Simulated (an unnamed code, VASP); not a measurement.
**Y2Si3O: VASP beside the unnamed code**

```
Y Si O
1.0
     4.98060    0.00000    0.00000
    -2.49030    4.31333    0.00000
     0.00000    0.00000    5.26244
Y Si O
2 3 1
Direct
  0.33333 0.66667 0.00000
  0.66667 0.33333 0.00000
  0.50000 0.00000 0.50000
  0.00000 0.50000 0.50000
  0.50000 0.50000 0.50000
  0.00000 0.00000 0.00000
```

Change from the starting cell: species swapped into the YbCo3B2 type (P6/mmm, No. 191).

Alike in both runs: functional PBE; k mesh 12 × 12 × 8; occupations gaussian, width 0.1 eV; no spin polarisation.

The unnamed code relaxed the structure, and its values are those at the end. VASP's run is a single point on that final structure, the one shown.

|  | VASP | unnamed code |
| --- | --- | --- |
| version | VASP 6.6.1 | unnamed code |
| potentials or method | VASP PAW PBE potentials, release 64 (Y_sv, Si, O) | scalar-relativistic, plane waves, PAW |
| plane-wave cutoff (eV) | 520 | 420 |
| valence electrons in the cell | 40 | 40 |

```csv
,VASP,unnamed code,unnamed code less VASP
gap on the k mesh at the Fermi level (eV),none,none,-
pressure (GPa),0.0,0.0,+0.05
```

A gap of «none» marks a metal or a gap that the smearing closes.

Run times:

|  | VASP | unnamed code |
| --- | --- | --- |
| wall time | not given | 56 s |
| run on | 1 core | 1 thread |
| processor | AMD EPYC 7R13 (Zen 3) | Intel Xeon Platinum 8488C (Sapphire Rapids) |
| launch command | `mpirun -np 1 vasp_std > vasp.out` | `dft run input.yaml --threads 1 --pin off --max-ram 2560MiB --backend cpu --events-out ev --progress --plain --runs-dir out` |

Each time is that of a single run on a host shared with other jobs, which can slow it. The unnamed code's time covers its whole relaxation, of 4 steps. The unnamed code was a development build.
